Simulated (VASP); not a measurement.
# SnO2 (Pm) in VASP: notebook

Runs on SnO2. Level: LDA. Tasks: single point.

Everything below comes from runs of VASP 6.6.1. Logs are shortened: lines on timing, memory, paths and dates and some standing lists are left out, and cuts for length are marked.

**1. The cell of the first run**

The typed cell holds 6 atoms: a = 4.721 Å, b = 4.724 Å, c = 3.190 Å, α = 90.00°, β = 90.00°, γ = 90.00°.

**2. Single point, LDA (atom 1 (Sn) moved +0.070 Å towards its neighbour atom 4 (O) at 2.044 Å)**

INCAR

```
ALGO     = Normal         # electronic algorithm
EDIFF    = 1E-7           # SCF threshold, eV
ENCUT    = 520            # plane-wave cutoff, eV
GGA      = CA             # functional
ISIF     = 2              # what is computed and relaxed
ISMEAR   = 0              # smearing method
LASPH    = T              # aspherical terms in the spheres
LCHARG   = T              # write CHGCAR
LELF     = T              # ELF
LREAL    = F              # projectors in reciprocal space
LVHAR    = T            
LWAVE    = F              # write WAVECAR
NBANDS   = 35             # bands
NELM     = 60             # most SCF steps
PREC     = Accurate       # precision mode
SIGMA    = 0.05           # smearing width, eV
```

KPOINTS

```
k-points
0
Gamma
  6 6 8
```

POSCAR

```
SnO2
1.0
    4.7212714757      0.0000000000      0.0000000000
    0.0000000000      4.7242464866      0.0000000000
    0.0000000000      0.0000000000      3.1900194031
Sn O
2 4
Direct
    0.5104633919      0.4895021891      0.5000000000
    0.0000000000      0.0000000000      0.0000000000
    0.3055669669      0.3065721211      0.0000000000
    0.8055669669      0.1934278789      0.5000000000
    0.1944330331      0.8065721211      0.5000000000
    0.6944330331      0.6934278789      0.0000000000
```

Potentials or basis: VASP PAW LDA potentials, release 64 (Sn_d, O).

Started as:

```bash
> cat potpaw_LDA.64/Sn_d/POTCAR potpaw_LDA.64/O/POTCAR > POTCAR
> mpirun -np 1 vasp_std > vasp.out
```

OUTCAR:

```text
EDIFF = 1E-7
   ENCUT = 520
   GGA = CA
   ISIF = 2
   ISMEAR = 0
   LASPH = T
   LREAL = F
   NELM = 60
   PREC = Accurate

 ion  position               nearest neighbor table
   1  0.510  0.490  0.500-   4 1.97   6 2.06   6 2.06   3 2.06   3 2.06   5 2.11   2 3.64   2 3.64
                             2 3.70   2 3.70   2 3.70   2 3.70
   2  0.000  0.000  0.000-   3 2.04   6 2.04   5 2.05   4 2.05   4 2.05   5 2.05   1 3.64   1 3.64
                             1 3.70   1 3.70   1 3.70   1 3.70
   3  0.306  0.307  0.000-   2 2.04   1 2.06   1 2.06
   4  0.806  0.193  0.500-   1 1.97   2 2.05   2 2.05
   5  0.194  0.807  0.500-   2 2.05   2 2.05   1 2.11
   6  0.694  0.693  0.000-   2 2.04   1 2.06   1 2.06

  LATTYP: Found a simple orthorhombic cell.
 ALAT       =     3.1900194031
 B/A-ratio  =     1.4800134040
 C/A-ratio  =     1.4809460037

  Lattice vectors:

 A1 = (   0.0000000000,   0.0000000000,   3.1900194031)
 A2 = (   4.7212714757,   0.0000000000,   0.0000000000)
 A3 = (   0.0000000000,   4.7242464866,   0.0000000000)

Analysis of symmetry for initial positions (statically):
=====================================================================
 Subroutine PRICEL returns:
 Original cell was already a primitive cell.

 Routine SETGRP: Setting up the symmetry group for a
 simple orthorhombic supercell.

 Subroutine GETGRP returns: Found  2 space group operations
 (whereof  2 operations were pure point group operations)
 out of a pool of  8 trial point group operations.

The static configuration has the point symmetry C_1h.

Analysis of symmetry for dynamics (positions and initial velocities):
=====================================================================
 Subroutine PRICEL returns:
 Original cell was already a primitive cell.

 Routine SETGRP: Setting up the symmetry group for a
 simple orthorhombic supercell.

 Subroutine GETGRP returns: Found  2 space group operations
 (whereof  2 operations were pure point group operations)
 out of a pool of  8 trial point group operations.

The dynamic configuration has the point symmetry C_1h.

 Subroutine INISYM returns: Found  2 space group operations
 (whereof  2 operations are pure point group operations),
 and found     1 'primitive' translations

----------------------------------------------------------------------------------------

                                     Primitive cell

  volume of cell :      71.1516

  direct lattice vectors                    reciprocal lattice vectors
     4.721271476  0.000000000  0.000000000     0.211807350  0.000000000  0.000000000
     0.000000000  4.724246487  0.000000000     0.000000000  0.211673968  0.000000000
     0.000000000  0.000000000  3.190019403     0.000000000  0.000000000  0.313477717

  length of vectors
     4.721271476  4.724246487  3.190019403     0.211807350  0.211673968  0.313477717

  position of ions in fractional coordinates (direct lattice)
     0.510463392  0.489502189  0.500000000
     0.000000000  0.000000000  0.000000000
     0.305566967  0.306572121  0.000000000
     0.805566967  0.193427879  0.500000000
     0.194433033  0.806572121  0.500000000
     0.694433033  0.693427879  0.000000000

  ion indices of the primitive-cell ions
   primitive index   ion index
                 1           1
                 2           2
                 3           3
                 4           4
                 5           5
                 6           6

----------------------------------------------------------------------------------------

 KPOINTS: k-points

Automatic generation of k-mesh.
 Grid dimensions read from file:
 generate k-points for:    6    6    8

 Generating k-lattice:

  Cartesian coordinates                     Fractional coordinates (reciprocal lattice)
     0.035301225  0.000000000  0.000000000     0.166666667  0.000000000  0.000000000
     0.000000000  0.035278995  0.000000000     0.000000000  0.166666667  0.000000000
     0.000000000  0.000000000  0.039184715     0.000000000  0.000000000  0.125000000

  Length of vectors
     0.035301225  0.035278995  0.039184715

  Shift w.r.t. Gamma in fractional coordinates (k-lattice)
     0.000000000  0.000000000  0.000000000

 Subroutine IBZKPT returns following result:
 ===========================================

 Found    100 irreducible k-points:

 Following reciprocal coordinates:
            Coordinates               Weight
  0.000000  0.000000  0.000000      1.000000
  0.166667  0.000000  0.000000      2.000000
  0.333333  0.000000  0.000000      2.000000
  0.500000  0.000000  0.000000      1.000000
  0.000000  0.166667  0.000000      2.000000
  0.166667  0.166667  0.000000      2.000000
[... 16 lines left out ...]
  0.333333  0.000000  0.125000      4.000000
  0.500000  0.000000  0.125000      2.000000
 [... further k-points ...]
   k-points           NKPTS =    100   k-points in BZ     NKDIM =    100   number of bands    NBANDS=     35
   number of dos      NEDOS =    301   number of ions     NIONS =      6
   total plane-waves  NPLWV =  31104
   dimension x,y,z NGX =    36 NGY =   36 NGZ =   24
   dimension x,y,z NGXF=    72 NGYF=   72 NGZF=   48
   ions per type =               2   4
   NGX,Y,Z   is equivalent  to a cutoff of  12.68, 12.67, 12.51 a.u.
   NGXF,Y,Z  is equivalent  to a cutoff of  25.35, 25.34, 25.01 a.u.
 SYSTEM =  unknown system
   PREC   = accura    normal or accurate (medium, high low for compatibility)
   ISTART =      0    job   : 0-new  1-cont  2-samecut
   ICHARG =      2    charge: 1-file 2-atom 10-const
   ISPIN  =      1    spin polarized calculation?
   LNONCOLLINEAR =      F non collinear calculations
   LSORBIT =      F    spin-orbit coupling
   LASPH  =      T    aspherical Exc in radial PAW
   ENCUT  =  520.0 eV  38.22 Ry    6.18 a.u.   8.78  8.78  5.93*2*pi/ulx,y,z
   NELM   =     60;   NELMIN=  2; NELMDL= -5     # of ELM steps
   EDIFF  = 0.1E-06   stopping-criterion for ELM
   LREAL  =      F    real-space projection
   EDIFFG = 0.1E-05   stopping-criterion for IOM
   NSW    =      0    number of steps for IOM
   IBRION =     -1    ionic relax: 0-MD 1-quasi-New 2-CG
   NFREE  =      0    steps in history (QN), initial steepest desc. (CG)
   ISIF   =      2    stress and relaxation
   ISYM   =      2    0-nonsym 1-usesym 2-fastsym
   POTIM  = 0.5000    time-step for ionic-motion
   TEBEG  =    0.0;   TEEND  =   0.0 temperature during run
   PSTRESS=    0.0 pullay stress
   NELECT =      52.0000    total number of electrons
   NUPDOWN=      -1.0000    fix difference up-down
   EMIN   =  10.00;   EMAX   =-10.00  energy-range for DOS
   EFERMI =   0.00;   METHOD = LEGACY
   ISMEAR =     0;   SIGMA  =   0.05  broadening in eV -4-tet -1-fermi 0-gaus
   EFERMI_NEDOS =   21; number of points for ismear=-14 and -15
   IALGO  =     38    algorithm
   IMIX   =      4    mixing-type and parameters
     AMIX     =   0.40;   BMIX     =  1.00
     AMIX_MAG =   1.60;   BMIX_MAG =  1.00
  volume/ion in A,a.u.               =      11.86        80.03
  Fermi-wavevector in a.u.,A,eV,Ry     =   1.474623  2.786633 29.586044  2.174513
  Thomas-Fermi vector in A             =   2.589372
   LORBIT       =      0    0 simple, 1 ext, 2 COOP (PROOUT), +10 PAW based schemes
   GGA     = CA    functional components
   LHFCALC =     F    Hartree Fock is set to
   AEXX    =    0.0000 exact exchange contribution
   IVDW    =     0    specifies the selected vdW correction
   LEPSILON=     F    determine dielectric tensor
   LRPA    =     F    only Hartree local field effects (RPA)
 non-spin polarized calculation
 Gauss-broadening in eV      SIGMA  =   0.05
  energy-cutoff  :      520.00
  volume of cell :       71.15
 maximum number of plane-waves:      1944
 NGX is ok and might be reduce to    36

 number of electron      51.9999991 magnetization

 Free energy of the ion-electron system (eV)
  ---------------------------------------------------
  ext. energy  EPLUGINS =         0.00000000
  ---------------------------------------------------
  free energy    TOTEN  =       -42.21914661 eV

  energy without entropy =      -42.21914661  energy(sigma->0) =      -42.21914661

 E-fermi :   6.2624     XC(G=0): -11.8302

 val. band max:        5.9648029887   @ k =   0.0000   0.0000   0.0000
 cond. band min:       7.1267457637   @ k =   0.0000   0.0000   0.0000
 fundamental gap:      1.1619427749
 Fermi energy:         6.2624449478

 k-point     1 :       0.0000    0.0000    0.0000
  band No.  band energies     occupation
      1     -15.1068      2.00000
      2     -14.3043      2.00000
      3     -14.0343      2.00000
      4     -14.0129      2.00000
      5     -14.0108      2.00000
      6     -13.9526      2.00000
[... 27 lines left out ...]
     34      17.9467      0.00000
     35      18.3414      0.00000

 k-point     2 :       0.1667    0.0000    0.0000
  band No.  band energies     occupation
      1     -15.0649      2.00000
      2     -14.3559      2.00000
      3     -14.0342      2.00000
      4     -14.0108      2.00000
      5     -14.0088      2.00000
      6     -13.9843      2.00000
[... 27 lines left out ...]
     34      17.9092      0.00000
     35      18.2831      0.00000

 k-point     3 :       0.3333    0.0000    0.0000
  band No.  band energies     occupation
      1     -14.9455      2.00000
      2     -14.5159      2.00000
      3     -14.0346      2.00000
      4     -14.0188      2.00000
      5     -14.0065      2.00000
      6     -14.0045      2.00000
[... 27 lines left out ...]
     34      17.9603      0.00000
     35      18.2117      0.00000
[... 723 lines left out ...]
 k-point    23 :       0.3333    0.0000    0.1250
  band No.  band energies     occupation
      1     -14.8919      2.00000
      2     -14.4955      2.00000
      3     -14.1615      2.00000
      4     -14.1478      2.00000
      5     -13.9800      2.00000
      6     -13.9430      2.00000
[... 27 lines left out ...]
     34      18.0253      0.00000
     35      18.1981      0.00000

 k-point    24 :       0.5000    0.0000    0.1250
  band No.  band energies     occupation
      1     -14.7763      2.00000
      2     -14.6437      2.00000
      3     -14.1617      2.00000
      4     -14.1486      2.00000
      5     -13.9645      2.00000
      6     -13.9530      2.00000
[... 27 lines left out ...]
     34      18.1509      0.00000
     35      18.3688      0.00000

 [... further k-points ...]

------------------------ aborting loop because EDIFF is reached ----------------------------------------

  FORCE on cell =-STRESS in cart. coord.  units (eV):
  Direction    XX          YY          ZZ          XY          YZ          ZX
  --------------------------------------------------------------------------------------
  -------------------------------------------------------------------------------------
  Total        0.6715001      0.6685049      0.5943862     -0.3430932      0.0000000      0.0000000
  in kB       15.1206964     15.0532520     13.3842623     -7.7257001      0.0000000      0.0000000
  external PRESSURE =      14.5194036 kB  Pullay stress =       0.0000000 kB

 VOLUME and BASIS-vectors are now :
 -----------------------------------------------------------------------------
  energy-cutoff  :      520.00
  volume of cell :       71.15
      direct lattice vectors                 reciprocal lattice vectors
     4.721271476  0.000000000  0.000000000     0.211807350  0.000000000  0.000000000
     0.000000000  4.724246487  0.000000000     0.000000000  0.211673968  0.000000000
     0.000000000  0.000000000  3.190019403     0.000000000  0.000000000  0.313477717

 POSITION                                       TOTAL-FORCE (eV/Angst)
 -----------------------------------------------------------------------------------
      2.41004      2.31253      1.59501        -1.237887      1.241959      0.000000
      0.00000      0.00000      0.00000         0.459071     -0.458907      0.000000
      1.44266      1.44832      0.00000         0.032342     -0.042125      0.000000
      3.80330      0.91380      1.59501         0.448909     -0.448982      0.000000
      0.91797      3.81045      1.59501         0.257976     -0.261105      0.000000
      3.27861      3.27592      0.00000         0.039589     -0.030840      0.000000
 -----------------------------------------------------------------------------------
    total drift:                               -0.000025     -0.000002      0.000000

  FREE ENERGIE OF THE ION-ELECTRON SYSTEM (eV)
  ---------------------------------------------------
  free  energy   TOTEN  =       -42.2191466083 eV

  energy  without entropy=      -42.2191466083  energy(sigma->0) =      -42.21914661
```

Run time: 2.4 min. Hardware: 1 thread of Intel Xeon 8481C, shared host; peak memory 0.29 GiB.

Results:

- Free energy: -42.2191 eV
- Pressure: 1.5 GPa
- Largest force: 1.754 eV/Å
- Band gap on the k mesh: 1.16 eV

Forces on the atoms (eV/Å):
```
Sn  -1.238  1.242  0.000
Sn   0.459 -0.459  0.000
O    0.032 -0.042  0.000
O    0.449 -0.449  0.000
O    0.258 -0.261  0.000
O    0.040 -0.031  0.000
```

Caveat: the cell differs from its parent crystal (atom 1 (Sn) moved +0.070 Å towards its neighbour atom 4 (O) at 2.044 Å); spin-orbit coupling is left out, which moves the levels of the heavy elements; forces of over 1 eV/Å act on the atoms, so gaps and moduli don't describe the material at rest.

**3. Single point, LDA (atom 1 (Sn) moved +0.050 Å towards its neighbour atom 4 (O) at 2.044 Å)**

INCAR

```
SYSTEM = SnO2
ALGO     = Normal         ! electronic algorithm
EDIFF    = 1E-6           ! SCF threshold, eV
ENCUT    = 520            ! plane-wave cutoff, eV
ISIF     = 2              ! what is computed and relaxed
ISMEAR   = 0              ! smearing method
LASPH    = .True.         ! aspherical terms in the spheres
LCHARG   = .False.        ! write CHGCAR
LREAL    = .False.        ! projectors in reciprocal space
LWAVE    = .False.        ! write WAVECAR
NBANDS   = 35             ! bands
NELM     = 100            ! most SCF steps
PREC     = Accurate       ! precision mode
SIGMA    = 0.05           ! smearing width, eV
```

KPOINTS

```
k-points
0
Gamma
  6 6 8
  0 0 0
```

POSCAR: that of step 2 with these lines changed.

```diff
@@ -8,3 +8,3 @@
 Direct
-    0.5104633919      0.4895021891      0.5000000000
+    0.5074738513      0.4925015636      0.5000000000
     0.0000000000      0.0000000000      0.0000000000
```

Potentials or basis: VASP PAW LDA potentials, release 64 (Sn_d, O).

Started as:

```bash
> cat potpaw_LDA.64/Sn_d/POTCAR potpaw_LDA.64/O/POTCAR > POTCAR
> mpirun -np 1 vasp_std > vasp.out
```

Run time: 2.1 min. Hardware: 1 thread of Intel Xeon 8481C, shared host; peak memory 0.29 GiB.

The run converged. Its results:

```
Free energy            : -42.2490 eV
Pressure               : 1.3 GPa
Largest force          : 1.239 eV/Å
Band gap on the k mesh : 1.18 eV
```

Forces in eV/Å, atoms in the order of the input:
```
Sn  -0.875  0.878  0.000
Sn   0.328 -0.328  0.000
O    0.017 -0.037  0.000
O    0.290 -0.289  0.000
O    0.207 -0.210  0.000
O    0.034 -0.015  0.000
```

Stress tensor (GPa, compression positive):
```
 1.25 -0.39  0.00
-0.39  1.24  0.00
 0.00  0.00  1.41
```

Levels at points of the mesh, in eV from the valence-band top:
| k point | band 22 | band 23 | band 24 | band 25 | band 26 | band 27 | band 28 | band 29 | band 30 | band 31 |
| --- | --- | --- | --- | --- | --- | --- | --- | --- | --- | --- |
| (0.00, 0.00, 0.00) | -1.29 | -1.28 | -0.85 | -0.82 | 0.00 | 1.18 | 5.91 | 6.06 | 6.09 | 10.08 |
| (0.50, 0.00, 0.00) | -2.02 | -1.30 | -1.19 | -0.76 | -0.57 | 4.32 | 4.34 | 6.78 | 6.84 | 10.80 |
| (0.00, 0.50, 0.00) | -2.03 | -1.30 | -1.19 | -0.77 | -0.57 | 4.33 | 4.35 | 6.80 | 6.85 | 10.80 |
| (0.50, 0.50, 0.00) | -2.08 | -1.38 | -1.37 | -0.93 | -0.92 | 4.72 | 4.72 | 7.31 | 7.31 | 10.81 |
| (0.00, 0.00, 0.50) | -2.70 | -1.82 | -1.74 | -1.30 | -1.25 | 6.05 | 6.05 | 9.50 | 9.51 | 10.39 |
| (0.50, 0.00, 0.50) | -1.81 | -1.16 | -1.15 | -0.73 | -0.71 | 6.34 | 6.34 | 7.88 | 7.90 | 10.73 |
| (0.00, 0.50, 0.50) | -1.80 | -1.16 | -1.16 | -0.73 | -0.71 | 6.33 | 6.33 | 7.87 | 7.89 | 10.75 |
| (0.50, 0.50, 0.50) | -2.36 | -1.10 | -1.00 | -0.86 | -0.78 | 4.71 | 4.71 | 8.62 | 8.63 | 10.72 |

Caveat: the cell differs from its parent crystal (atom 1 (Sn) moved +0.050 Å towards its neighbour atom 4 (O) at 2.044 Å); spin-orbit coupling is left out, which moves the levels of the heavy elements; forces of over 1 eV/Å act on the atoms, so gaps and moduli don't describe the material at rest.
